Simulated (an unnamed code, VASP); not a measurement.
CdSiSb2 in VASP and in the unnamed code

The input POSCAR:

```
CdSiSb2
1.0
    4.4261927980      0.0000000000      0.0000000000
    0.0000000000      4.4261927980      0.0000000000
    0.0000000000      0.0000000000     12.9662553688
Cd Sb Si
2 4 2
Direct
    0.5000000000      0.0000000000      0.8662240076
    0.0000000000      0.5000000000      0.1337759924
    0.5000000000      0.5000000000      0.0000000000
    0.0000000000      0.0000000000      0.2725738872
    0.5000000000      0.5000000000      0.5000000000
    0.0000000000      0.0000000000      0.7274261128
    0.5000000000      0.0000000000      0.3847463338
    0.0000000000      0.5000000000      0.6152536662
```

INCAR.step1

```
SYSTEM = CdSiSb2
  ALGO = Normal
  EDIFF = 1E-4
  ENCUT = 520
  GGA = PE
  ISMEAR = -1
  LASPH = .TRUE.
  LCHARG = .FALSE.
  LREAL = .FALSE.
  LWAVE = .TRUE.
  NBANDS = 36
  NELM = 100
  PREC = Accurate
  SIGMA = 0.02
```

INCAR.step2

```
SYSTEM = CdSiSb2
  ALGO = Normal
  EDIFF = 1E-7
  ENCUT = 520
  ISIF = 2
  ISMEAR = -1
  ISTART = 1
  LASPH = .TRUE.
  LCHARG = .TRUE.
  LELF = .TRUE.
  LMIXTAU = .TRUE.
  LREAL = .FALSE.
  LVHAR = .TRUE.
  LWAVE = .FALSE.
  METAGGA = R2SCAN
  NBANDS = 36
  NELM = 100
  PREC = Accurate
  SIGMA = 0.02
```

KPOINTS

```
k-points
0
G
  6 6 2
  0 0 0
```

Input for the unnamed code:

```yaml
crystal:
  lattice:
    - [4.426192798, 0.0, 0.0]
    - [0.0, 4.426192798, 0.0]
    - [0.0, 0.0, 12.9662553688]
  atoms:
    - { symbol: Cd, position: [0.5, 0.0, 0.8662240076] }
    - { symbol: Sb, position: [0.5, 0.5, 0.0] }
    - { symbol: Cd, position: [0.0, 0.5, 0.1337759924] }
    - { symbol: Sb, position: [0.0, 0.0, 0.2725738872] }
    - { symbol: Si, position: [0.5, 0.0, 0.3847463338] }
    - { symbol: Sb, position: [0.5, 0.5, 0.5] }
    - { symbol: Si, position: [0.0, 0.5, 0.6152536662] }
    - { symbol: Sb, position: [0.0, 0.0, 0.7274261128] }
kpoints:
  mp_grid: { grid: [6, 6, 2] }
hamiltonian:
  xc: r2scan
scf:
  occupations: { method: fermi_dirac, width: 0.02 }
  n_extra_bands: 6
output:
  forces: true
  stress: true
  eigenvalues: true
```

Alike in both runs: task single point; functional r2SCAN; k mesh 6 × 6 × 2; occupations fermi-dirac, width 0.02 eV; no spin polarisation.

```csv
,VASP,unnamed code
version,VASP 6.6.1,unnamed code
potentials or method,"VASP PAW PBE potentials, release 64 (Cd, Sb, Si)","plane waves, PAW"
plane-wave cutoff (eV),520,500
valence electrons in the cell,52,108
```

VASP gave:

```
pressure (GPa)                     : -1.2
rms of the force components (eV/Å) : 0.005
```

Task: Which values does the unnamed code return?

Result: Pressure (GPa): -1.3; rms of the force components (eV/Å): 0.005.

VASP's potentials were made for PBE, not for r2SCAN. VASP's potentials hold 52 valence electrons a cell and the unnamed code's 108, so a difference there can come from the potentials and not from the codes.

Neither program's run includes spin-orbit coupling.

How long it took:

|  | VASP | unnamed code |
| --- | --- | --- |
| wall time | not given | 32 s |
| run on | 1 core | 2 threads |
| processor | Intel Xeon 8259CL | Arm Neoverse V1 |
| launch command | `mpirun -np 1 vasp_std > vasp.out` | `dft run input.yaml --threads 2 --pin off --max-ram 3686MiB --backend cpu --events-out ev --progress --plain --runs-dir out` |

Each time is that of a single run on a shared host, so it is rough. A run may also have computed things that aren't shown. The unnamed code was a development build.
